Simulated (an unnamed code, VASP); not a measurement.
**PtSe: VASP beside the unnamed code**

File POSCAR:

```
PtSe
1.0
    3.7018703300      0.0000000000      0.0000000000
   -1.8509351600      3.2059137500      0.0000000000
    0.0000000000      0.0000000000      3.6128420300
Pt Se
1 1
Direct
    0.0000000000      0.0000000000      0.0000000000
    0.6666666667      0.3333333333      0.5000000000
```

The input INCAR.step1:

```
  PREC = Accurate
  ENCUT = 400
  EDIFF = 1E-5
  ISMEAR = -1
  SIGMA = 0.05
  LREAL = F
  LASPH = T
  NELM = 120
  ALGO = Normal
  ISIF = 2
  LWAVE = T
  LCHARG = F
  NBANDS = 15
  GGA = PE
  GGA_COMPAT = F
```

INCAR.step2

```
  PREC = Accurate
  ENCUT = 400
  EDIFF = 1E-6
  ISMEAR = -1
  SIGMA = 0.05
  LREAL = F
  LASPH = T
  NELM = 120
  ALGO = Normal
  ISIF = 2
  LWAVE = F
  LCHARG = F
  GGA = PE
  LHFCALC = T
  AEXX = 0.25
  HFSCREEN = 0.3
  PRECFOCK = Normal
  NBANDS = 15
  ISTART = 1
  GGA_COMPAT = F
```

The input KPOINTS:

```
Automatic mesh
0
Gamma
  4 4 4
```

The input input:

```
crystal:
  lattice:
    - [3.70187033, 0.0, 0.0]
    - [-1.85093516, 3.20591375, 0.0]
    - [0.0, 0.0, 3.61284203]
  atoms:
    - { symbol: Pt, position: [0.0, 0.0, 0.0] }
    - { symbol: Se, position: [0.6666666667, 0.3333333333, 0.5] }
hamiltonian:
  xc: { exchange: pbe, correlation: pbe, exx: { coeff: 0.25, omega: 0.3 } }
  pseudopotentials: { kind: paw }
kpoints:
  mp_grid: { grid: [4, 4, 4] }
  band_path:
    path:
      - [[0.0, 0.0, 0.0], [0.5, 0.0, 0.0], [0.3333333333, 0.3333333333, 0.0], [0.0, 0.0, 0.0], [0.0, 0.0, 0.5], [0.5, 0.0, 0.5], [0.3333333333, 0.3333333333, 0.5], [0.0, 0.0, 0.5]]
      - [[0.5, 0.0, 0.5], [0.5, 0.0, 0.0]]
      - [[0.3333333333, 0.3333333333, 0.0], [0.3333333333, 0.3333333333, 0.5]]
    npoints: 4
scf:
  occupations: { method: fermi_dirac, width: 0.05 }
  n_extra_bands: 6
output:
  forces: true
  stress: true
  eigenvalues: true
  fatbands: false
```

Alike in both runs: functional PBE-based screened hybrid with a share of 0.25 of exact exchange and HFSCREEN = 0.3; k mesh 4 × 4 × 4; occupations fermi-dirac, width 0.05 eV; no spin polarisation.

|  | VASP | unnamed code |
| --- | --- | --- |
| version | VASP 6.6.1 | unnamed code |
| potentials or method | VASP PAW PBE potentials, release 64 (Pt, Se) | unnamed-code PAW |
| plane-wave cutoff (eV) | 400 | 420 |
| valence electrons in the cell | 16 | 34 |
| task | single point | band structure |

The unnamed code gave:

- gap on the k mesh at the Fermi level (eV): none
- pressure (GPa): -15.0
- traceless stress, the component that is largest in VASP (GPa): -3.88

Question: What did VASP give for the same quantities?

Answer: gap on the k mesh at the Fermi level (eV): none; pressure (GPa): -15.1; traceless stress, the component that is largest in VASP (GPa): -3.91.

VASP's potentials were made for PBE, not for PBE-based screened hybrid. A gap of «none» marks a metal or a gap that the smearing closes. VASP's potentials hold 16 valence electrons a cell and the unnamed code's 34, so a difference there can come from the potentials and not from the codes.

The k mesh is coarse, so the values compare programs but aren't converged. Neither program's run includes spin-orbit coupling.

Time and hardware:

|  | VASP | unnamed code |
| --- | --- | --- |
| wall time | not given | 17 s |
| run on | 1 core | 2 threads |
| processor | Intel Xeon Platinum 8488C (Sapphire Rapids) | AMD EPYC 7R13 (Zen 3) |
| GPUs | none | 1 NVIDIA H100 GPU |
| launch command | `mpirun -np 1 vasp_std > vasp.out` | not recorded |

Each time is that of a single run on a shared host, so it is rough. A run may also have computed things that aren't shown. The unnamed code was a development build.
